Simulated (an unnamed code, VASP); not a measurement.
TaN: VASP beside the unnamed code

```
Ta N
1.0
     2.70126    0.00000    0.00000
    -1.35063    2.33936    0.00000
     0.00000    0.00000    2.65385
Ta N
1 1
Direct
  0.33333 0.66667 0.50000
  0.00000 0.00000 0.00000
```

Change from the starting cell: strain -0.080 along x and y, -0.080 along z, atoms carried along.

Alike in both runs: task single point; functional r2SCAN; k mesh 24 × 24 × 20; occupations gaussian, width 0.15 eV; no spin polarisation.

|  | VASP | unnamed code |
| --- | --- | --- |
| version | VASP 6.6.1 | unnamed code |
| potentials or method | VASP PAW PBE potentials, release 64 (Ta_pv, N) | scalar-relativistic, plane waves, PAW |
| plane-wave cutoff (eV) | 520 | 500 |
| valence electrons in the cell | 16 | 18 |

The unnamed code gave:

| Item | Value |
| --- | --- |
| gap on the k mesh at the Fermi level (eV) | none |
| pressure (GPa) | 152.5 |
| traceless stress, the component that is largest in VASP (GPa) | 11.31 |

Q: Which values does VASP return?

A: gap on the k mesh at the Fermi level (eV): none; pressure (GPa): 157.6; traceless stress, the component that is largest in VASP (GPa): 11.83.

VASP's potentials were made for PBE, not for r2SCAN. A gap of «none» marks a metal or a gap that the smearing closes. Both programs put the cell under a high pressure, so it lies far from rest at this level. With one functional, cell and mesh, what is left measures potentials, basis and numerics. VASP's potentials hold 16 valence electrons a cell and the unnamed code's 18, so a difference there can come from the potentials and not from the codes.

Neither program's run includes spin-orbit coupling. Noted on VASP's run: the cell as given lies far from equilibrium.

How long it took:

- unnamed code: 23 s of wall time on 2 threads of an Intel Xeon Platinum 8259CL (Skylake/Cascade Lake), started by `dft run input.yaml --threads 2 --pin off --max-ram 5120MiB --backend cpu --events-out ev --progress --plain --runs-dir out`.

Each run was timed once on a host shared with other jobs, which can slow it. A run may also have computed things that aren't shown. The unnamed code was a development build. These times show the scale of the cost.
